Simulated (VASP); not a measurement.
A run of VASP 6.6.1:

File INCAR:

```
  PREC = Accurate
  ENCUT = 410
  EDIFF = 1E-6
  ISMEAR = -1
  SIGMA = 0.02
  LREAL = Auto
  LASPH = T
  NELM = 120
  ALGO = Normal
  ISIF = 2
  LWAVE = F
  LCHARG = F
  GGA = PE
  IVDW = 12
  NBANDS = 73
  GGA_COMPAT = F
  NELMDL = -8
```

The input KPOINTS:

```
regular mesh
0
Gamma
  1 1 1
```

The input POSCAR:

```
Si20GeH10
1.0
    7.6791800000      0.0000000000      0.0000000000
    0.0000000000      7.6791800000      0.0000000000
    0.0000000000      0.0000000000     19.2555000000
H Si Ge
10 20 1
Direct
    0.4093926695      0.0000000000      0.0519332139
    0.0906086327      0.0000000000      0.0519332139
    0.9093939718      0.0000000000      0.0519332139
    0.5906099349      0.0000000000      0.0519332139
    0.4093926695      0.5000013022      0.0519332139
    0.0906086327      0.5000013022      0.0519332139
    0.9093939718      0.5000013022      0.0519332139
    0.5906099349      0.5000013022      0.0519332139
    0.2529697181      0.7991868924      0.5135052323
    0.7414854190      1.1050659055      0.4521669133
    0.2500006511      0.0000000000      0.0968814105
    0.7500019533      0.0000000000      0.0968814105
    0.2500006511      0.5000013022      0.0968814105
    0.7500019533      0.5000013022      0.0968814105
    0.2237738925      0.2461070062      0.1620004674
    0.7285934175      0.2508210512      0.1671730155
    0.2753679429      0.7476709753      0.1625561528
    0.7798749346      0.7520594647      0.1601360650
   -0.0193119578      0.2046572681      0.2319389265
    0.4775379663      0.2790532322      0.2294201657
    0.0194942689      0.7416937746      0.2296382852
    0.5351222396      0.8108157381      0.2267040586
    0.0196765801     -0.0368008043      0.3102438264
    0.5228422826      0.0458512497      0.3066396614
    0.0609570293      0.4983344576      0.3051128249
    0.5560749976      0.5472459299      0.2871802862
    0.2715914981      0.0223852026      0.3798083664
    0.7814636459      0.0806075649      0.3744644387
    0.3242533708      0.5471157077      0.3703305549
    0.8096176936      0.3823715553      0.3323206357
    0.4004333796      0.7842764462      0.4481265093
```

Potentials or basis: VASP PAW PBE potentials, release 64 (H, Si, Ge_d).

Command:

```sh
$ cat potpaw_PBE.64/H/POTCAR potpaw_PBE.64/Si/POTCAR potpaw_PBE.64/Ge_d/POTCAR > POTCAR
$ mpirun -np 1 vasp_gam > vasp.out
```

Hardware: 1 thread of Intel Xeon 8481C, on a shared host.

How long does it take, and how much memory?

Run time: 4.4 min on 1 thread of Intel Xeon 8481C (shared host), peak memory 0.69 GiB. Counts: scf iterations 28, k points 1.
